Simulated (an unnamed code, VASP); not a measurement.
One calculation of AlFe3, two programs

```
CELL_PARAMETERS angstrom
3.63929 0.00000 0.00000
0.00000 3.63929 0.00000
0.00000 0.00000 3.63929
ATOMIC_POSITIONS crystal
Al 0.00000 0.00000 0.00000
Fe 0.00000 0.50000 0.50000
Fe 0.50000 0.00000 0.50000
Fe 0.50000 0.50000 0.00000
```

Alike in both runs: task single point; functional r2SCAN; k mesh 12 × 12 × 12; occupations gaussian, width 0.1 eV; no spin polarisation.

|  | VASP | unnamed code |
| --- | --- | --- |
| version | VASP 6.6.1 | unnamed code |
| potentials or method | VASP PAW PBE potentials, release 64 (Al, Fe) | scalar-relativistic, plane waves, PAW |
| plane-wave cutoff (eV) | 520 | 500 |
| valence electrons in the cell | 27 | 51 |

|  | VASP | unnamed code | unnamed code less VASP |
| --- | --- | --- | --- |
| gap on the k mesh at the Fermi level (eV) | none | none | - |
| pressure (GPa) | -19.7 | -19.8 | -0.16 |

VASP's potentials were made for PBE, not for r2SCAN. A gap of «none» marks a metal or a gap that the smearing closes. VASP's potentials hold 27 valence electrons a cell and the unnamed code's 51, so a difference there can come from the potentials and not from the codes.

How long it took:

|  | VASP | unnamed code |
| --- | --- | --- |
| wall time | not given | 17 s |
| run on | 1 core | 1 thread |
| processor | Intel Xeon 6975P-C (Granite Rapids) | Arm Neoverse V2 |
| launch command | `mpirun -np 1 vasp_std > vasp.out` | `dft run input.yaml --threads 1 --pin off --max-ram 2560MiB --backend cpu --events-out ev --progress --plain --runs-dir out` |

Each time is that of a single run on a shared host, so it is rough. A run may also have computed things that aren't shown. The unnamed code was a development build. These times show the scale of the cost.
